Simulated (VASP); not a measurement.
# HfC (Fm-3m) in VASP: single point with PBE

Aim: the single point of HfC with PBE.

All numbers are computed with VASP 6.6.1; they aren't measurements. Logs are shortened: lines on timing, memory, paths and dates and some standing lists are left out, and cuts for length are marked.

### 1 The cell of the first run

The structure is cubic, space group Fm-3m (No. 225). The conventional cell has a = 4.676 Å, b = 4.676 Å, c = 4.676 Å, α = 90.00°, β = 90.00°, γ = 90.00°. Hf (site symmetry m-3m) has 6 C at 2.34 Å within 3.1 Å. Within 3.1 Å of C (site symmetry m-3m) lie 6 Hf at 2.34 Å.

### 2 Single point, PBE

Input file INCAR:

```
SYSTEM = HfC
  PREC = Accurate
  ENCUT = 600
  EDIFF = 1E-6
  ISMEAR = -1
  SIGMA = 0.1
  LREAL = .False.
  LASPH = .True.
  NELM = 120
  ALGO = Normal
  ISIF = 2
  LWAVE = .False.
  LCHARG = .False.
  GGA = PE
  NBANDS = 14
  GGA_COMPAT = .False.
```

Input file KPOINTS:

```
regular mesh
0
Gamma
  12 12 12
  0 0 0
```

Input file POSCAR:

```
HfC
1.0
    0.0000000000      2.3379390000      2.3379390000
    2.3379390000      0.0000000000      2.3379390000
    2.3379390000      2.3379390000      0.0000000000
Hf C
1 1
Direct
    0.0000000000      0.0000000000      0.0000000000
    0.5000000000      0.5000000000      0.5000000000
```

Potentials or basis: VASP PAW PBE potentials, release 64 (Hf_pv, C).

Command:

```sh
$ cat potpaw_PBE.64/Hf_pv/POTCAR potpaw_PBE.64/C/POTCAR > POTCAR
$ mpirun -np 1 vasp_std > vasp.out
```

OUTCAR:

```text
SYSTEM = HfC
   PREC = Accurate
   ENCUT = 600
   EDIFF = 1E-6
   ISMEAR = -1
   LREAL = .False.
   LASPH = .True.
   NELM = 120
   ISIF = 2
   GGA = PE

 ion  position               nearest neighbor table
   1  0.000  0.000  0.000-   2 2.34   2 2.34   2 2.34   2 2.34   2 2.34   2 2.34
   2  0.500  0.500  0.500-   1 2.34   1 2.34   1 2.34   1 2.34   1 2.34   1 2.34

  LATTYP: Found a face centered cubic cell.
 ALAT       =     4.6758780000

  Lattice vectors:

 A1 = (   0.0000000000,   2.3379390000,   2.3379390000)
 A2 = (   2.3379390000,   0.0000000000,   2.3379390000)
 A3 = (   2.3379390000,   2.3379390000,   0.0000000000)

Analysis of symmetry for initial positions (statically):
=====================================================================
 Subroutine PRICEL returns:
 Original cell was already a primitive cell.

 Routine SETGRP: Setting up the symmetry group for a
 face centered cubic supercell.

 Subroutine GETGRP returns: Found 48 space group operations
 (whereof 48 operations were pure point group operations)
 out of a pool of 48 trial point group operations.

The static configuration has the point symmetry O_h .

Analysis of symmetry for dynamics (positions and initial velocities):
=====================================================================
 Subroutine PRICEL returns:
 Original cell was already a primitive cell.

 Routine SETGRP: Setting up the symmetry group for a
 face centered cubic supercell.

 Subroutine GETGRP returns: Found 48 space group operations
 (whereof 48 operations were pure point group operations)
 out of a pool of 48 trial point group operations.

The dynamic configuration has the point symmetry O_h .

 Subroutine INISYM returns: Found 48 space group operations
 (whereof 48 operations are pure point group operations),
 and found     1 'primitive' translations

----------------------------------------------------------------------------------------

                                     Primitive cell

  volume of cell :      25.5582

  direct lattice vectors                    reciprocal lattice vectors
     0.000000000  2.337939000  2.337939000    -0.213863578  0.213863578  0.213863578
     2.337939000  0.000000000  2.337939000     0.213863578 -0.213863578  0.213863578
     2.337939000  2.337939000  0.000000000     0.213863578  0.213863578 -0.213863578

  length of vectors
     3.306345042  3.306345042  3.306345042     0.370422583  0.370422583  0.370422583

  position of ions in fractional coordinates (direct lattice)
     0.000000000  0.000000000  0.000000000
     0.500000000  0.500000000  0.500000000

  ion indices of the primitive-cell ions
   primitive index   ion index
                 1           1
                 2           2

----------------------------------------------------------------------------------------

 KPOINTS: regular mesh

Automatic generation of k-mesh.
 Grid dimensions read from file:
 generate k-points for:   12   12   12

 Generating k-lattice:

  Cartesian coordinates                     Fractional coordinates (reciprocal lattice)
    -0.017821965  0.017821965  0.017821965     0.083333333  0.000000000  0.000000000
     0.017821965 -0.017821965  0.017821965     0.000000000  0.083333333  0.000000000
     0.017821965  0.017821965 -0.017821965     0.000000000  0.000000000  0.083333333

  Length of vectors
     0.030868549  0.030868549  0.030868549

  Shift w.r.t. Gamma in fractional coordinates (k-lattice)
     0.000000000  0.000000000  0.000000000

 Subroutine IBZKPT returns following result:
 ===========================================

 Found     72 irreducible k-points:

 Following reciprocal coordinates:
            Coordinates               Weight
  0.000000  0.000000  0.000000      1.000000
  0.083333  0.000000  0.000000      8.000000
  0.166667  0.000000  0.000000      8.000000
  0.250000  0.000000  0.000000      8.000000
  0.333333  0.000000  0.000000      8.000000
  0.416667  0.000000  0.000000      8.000000
[... 16 lines left out ...]
  0.500000  0.166667  0.000000     24.000000
 -0.416667  0.166667  0.000000     24.000000
 [... further k-points ...]
   k-points           NKPTS =     72   k-points in BZ     NKDIM =     72   number of bands    NBANDS=     14
   number of dos      NEDOS =    301   number of ions     NIONS =      2
   total plane-waves  NPLWV =  21952
   dimension x,y,z NGX =    28 NGY =   28 NGZ =   28
   dimension x,y,z NGXF=    56 NGYF=   56 NGZF=   56
   ions per type =               1   1
   NGX,Y,Z   is equivalent  to a cutoff of  14.08, 14.08, 14.08 a.u.
   NGXF,Y,Z  is equivalent  to a cutoff of  28.16, 28.16, 28.16 a.u.
 SYSTEM =  HfC
   PREC   = accura    normal or accurate (medium, high low for compatibility)
   ISTART =      0    job   : 0-new  1-cont  2-samecut
   ICHARG =      2    charge: 1-file 2-atom 10-const
   ISPIN  =      1    spin polarized calculation?
   LNONCOLLINEAR =      F non collinear calculations
   LSORBIT =      F    spin-orbit coupling
   LASPH  =      T    aspherical Exc in radial PAW
   ENCUT  =  600.0 eV  44.10 Ry    6.64 a.u.   6.60  6.60  6.60*2*pi/ulx,y,z
   NELM   =    120;   NELMIN=  2; NELMDL= -5     # of ELM steps
   EDIFF  = 0.1E-05   stopping-criterion for ELM
   LREAL  =      F    real-space projection
   EDIFFG = 0.1E-04   stopping-criterion for IOM
   NSW    =      0    number of steps for IOM
   IBRION =     -1    ionic relax: 0-MD 1-quasi-New 2-CG
   NFREE  =      0    steps in history (QN), initial steepest desc. (CG)
   ISIF   =      2    stress and relaxation
   ISYM   =      2    0-nonsym 1-usesym 2-fastsym
   POTIM  = 0.5000    time-step for ionic-motion
   TEBEG  =    0.0;   TEEND  =   0.0 temperature during run
   PSTRESS=    0.0 pullay stress
   NELECT =      14.0000    total number of electrons
   NUPDOWN=      -1.0000    fix difference up-down
   EMIN   =  10.00;   EMAX   =-10.00  energy-range for DOS
   EFERMI =   0.00;   METHOD = LEGACY
   ISMEAR =    -1;   SIGMA  =   0.10  broadening in eV -4-tet -1-fermi 0-gaus
   EFERMI_NEDOS =   21; number of points for ismear=-14 and -15
   IALGO  =     38    algorithm
   IMIX   =      4    mixing-type and parameters
     AMIX     =   0.40;   BMIX     =  1.00
     AMIX_MAG =   1.60;   BMIX_MAG =  1.00
  volume/ion in A,a.u.               =      12.78        86.24
  Fermi-wavevector in a.u.,A,eV,Ry     =   1.339495  2.531278 24.412200  1.794246
  Thomas-Fermi vector in A             =   2.467882
   LORBIT       =      0    0 simple, 1 ext, 2 COOP (PROOUT), +10 PAW based schemes
   GGA     = PE    functional components
   LHFCALC =     F    Hartree Fock is set to
   AEXX    =    0.0000 exact exchange contribution
   IVDW    =     0    specifies the selected vdW correction
   LEPSILON=     F    determine dielectric tensor
   LRPA    =     F    only Hartree local field effects (RPA)
 non-spin polarized calculation
  energy-cutoff  :      600.00
  volume of cell :       25.56
 maximum number of plane-waves:       881
   NGX = 13   NGY = 13   NGZ = 13

 number of electron      14.0000001 magnetization

 Free energy of the ion-electron system (eV)
  ---------------------------------------------------
  ext. energy  EPLUGINS =         0.00000000
  ---------------------------------------------------
  free energy    TOTEN  =       -21.04537704 eV

  energy without entropy =      -21.03625001  energy(sigma->0) =      -21.04081352

 E-fermi :   5.8132     XC(G=0): -12.2033

 val. band max:        5.7446845847   @ k =   0.0833   0.0000   0.0000
 cond. band min:       5.8920025854   @ k =   0.4167   0.3333   0.0000
 fundamental gap:      0.1473180006
 Fermi energy:         5.8131917391

 k-point     1 :       0.0000    0.0000    0.0000
  band No.  band energies     occupation
      1     -23.8271      2.00000
      2     -23.8271      2.00000
      3     -23.8271      2.00000
      4      -6.4004      2.00000
      5       6.8151      0.00009
      6       6.8151      0.00009
      7       6.8151      0.00009
      8       7.2114      0.00000
      9       7.2114      0.00000
     10       7.2114      0.00000
     11       9.1642      0.00000
     12       9.1642      0.00000
     13      12.4563      0.00000
     14      16.7781      0.00000

 k-point     2 :       0.0833    0.0000    0.0000
  band No.  band energies     occupation
      1     -23.8723      2.00000
      2     -23.8315      2.00000
      3     -23.8315      2.00000
      4      -6.2307      2.00000
      5       5.7447      1.32974
      6       6.0583      0.15871
      7       6.0583      0.15871
      8       7.5239      0.00000
      9       7.5239      0.00000
     10       7.8493      0.00000
     11       9.9625      0.00000
     12       9.9625      0.00000
     13      12.8525      0.00000
     14      17.2559      0.00000

 k-point     3 :       0.1667    0.0000    0.0000
  band No.  band energies     occupation
      1     -23.9934      2.00000
      2     -23.8435      2.00000
      3     -23.8435      2.00000
      4      -5.7452      2.00000
      5       4.2893      2.00000
      6       5.0131      1.99933
      7       5.0131      1.99933
      8       8.0535      0.00000
      9       8.0535      0.00000
     10       8.3157      0.00000
     11      11.5096      0.00000
     12      11.5096      0.00000
     13      13.7740      0.00000
     14      18.4826      0.00000
[... 324 lines left out ...]
 k-point    23 :       0.5000    0.1667    0.0000
  band No.  band energies     occupation
      1     -24.3908      2.00000
      2     -23.9858      2.00000
      3     -23.9308      2.00000
      4      -3.3031      2.00000
      5       0.6713      2.00000
      6       3.0365      2.00000
      7       3.4294      2.00000
      8       8.8517      0.00000
      9      11.3153      0.00000
     10      11.5704      0.00000
     11      14.1181      0.00000
     12      15.1511      0.00000
     13      16.8979      0.00000
     14      18.3341      0.00000

 k-point    24 :      -0.4167    0.1667    0.0000
  band No.  band energies     occupation
      1     -24.3970      2.00000
      2     -24.0074      2.00000
      3     -23.9156      2.00000
      4      -3.1305      2.00000
      5       0.4630      2.00000
      6       3.0752      2.00000
      7       3.1830      2.00000
      8       9.9862      0.00000
      9      10.7575      0.00000
     10      10.9515      0.00000
     11      14.2767      0.00000
     12      15.7120      0.00000
     13      16.5259      0.00000
     14      19.0270      0.00000

 [... further k-points ...]
[... 5 lines left out ...]
  --------------------------------------------------------------------------------------
  -------------------------------------------------------------------------------------
  Total       -0.6960166     -0.6960166     -0.6960166      0.0000000      0.0000000      0.0000000
  in kB      -43.6315526    -43.6315526    -43.6315526      0.0000000      0.0000000      0.0000000
  external PRESSURE =     -43.6315526 kB  Pullay stress =       0.0000000 kB

 VOLUME and BASIS-vectors are now :
 -----------------------------------------------------------------------------
  energy-cutoff  :      600.00
  volume of cell :       25.56
      direct lattice vectors                 reciprocal lattice vectors
     0.000000000  2.337939000  2.337939000    -0.213863578  0.213863578  0.213863578
     2.337939000  0.000000000  2.337939000     0.213863578 -0.213863578  0.213863578
     2.337939000  2.337939000  0.000000000     0.213863578  0.213863578 -0.213863578

 POSITION                                       TOTAL-FORCE (eV/Angst)
 -----------------------------------------------------------------------------------
      0.00000      0.00000      0.00000         0.000000      0.000000      0.000000
      2.33794      2.33794      2.33794        -0.000000     -0.000000     -0.000000
 -----------------------------------------------------------------------------------
    total drift:                                0.000000      0.000000      0.000000

  FREE ENERGIE OF THE ION-ELECTRON SYSTEM (eV)
  ---------------------------------------------------
  free  energy   TOTEN  =       -21.0453770385 eV

  energy  without entropy=      -21.0362500064  energy(sigma->0) =      -21.04081352
```

It took 27 s on 1 thread of Intel Xeon 8481C, shared host; peak memory 0.18 GiB.

What came out:

```yaml
Free_energy: -21.0454 eV
Pressure: -4.4 GPa
Band_gap_on_the_k_mesh: zero (bands 7 and 8 overlap by 1.41 eV)
```

Levels at points of the mesh, in eV from the Fermi level:
```
           k point  band 4  band 5  band 6  band 7  band 8  band 9  band 10  band 11
(0.00, 0.00, 0.00)  -12.21    1.00    1.00    1.00    1.40    1.40     1.40     3.35
(0.50, 0.00, 0.00)   -8.57   -6.05   -2.91   -2.91    5.23    5.23     5.69     6.48
(0.50, 0.50, 0.00)  -10.32   -2.59   -1.70   -0.10   -0.10    5.22     6.61     6.61
```

Caveat: the cell stands under tension; spin-orbit coupling is left out, which moves the levels of the heavy elements.

The gap in the log of VASP goes by the Fermi energy; the results here count the filled bands.